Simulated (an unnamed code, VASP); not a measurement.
# BaMo in VASP and in the unnamed code

```
Ba Mo
1.0
     2.26054   -5.73567    0.00000
     2.26054    5.73567    0.00000
     0.00000    0.00000    4.37833
Ba Mo
2 2
Direct
  0.86200 0.13800 0.75000
  0.13800 0.86200 0.25000
  0.58300 0.41700 0.75000
  0.41700 0.58300 0.25000
```

Alike in both runs: task relaxation of cell and atoms; functional PBE; k mesh 4 × 4 × 4; occupations gaussian, width 0.1 eV; no spin polarisation.

|  | VASP | unnamed code |
| --- | --- | --- |
| version | VASP 6.6.1 | unnamed code |
| potentials or method | VASP PAW PBE potentials, release 64 (Ba_sv, Mo_sv) | scalar-relativistic, plane waves, PAW |
| plane-wave cutoff (eV) | 600 | 420 |
| valence electrons in the cell | 48 | 48 |

```csv
,VASP,unnamed code,unnamed code less VASP
"gap on the k mesh at the Fermi level, each at its own relaxed structure (eV)",none,none,-
relaxed volume (Å³/atom),32.75,32.08,-0.669
relaxed length of the cell vector where the two differ most in proportion (Å),7.007,6.950,-0.0566
```

A gap of «none» marks a metal or a gap that the smearing closes.

The k mesh is coarse, so the values compare programs but aren't converged. Neither program's run includes spin-orbit coupling. Noted on VASP's run: the volume moved by over 15 %.

Run times:

- unnamed code: 72 s of wall time on 1 thread of an Intel Xeon Platinum 8375C (Ice Lake), started by `dft run input.yaml --threads 1 --pin off --max-ram 2560MiB --backend cpu --events-out ev --progress --plain --runs-dir out`.

Each time is that of a single run on a host shared with other jobs, which can slow it. The unnamed code's time covers its whole relaxation, of 15 steps. The unnamed code was a development build. These times show the scale of the cost.
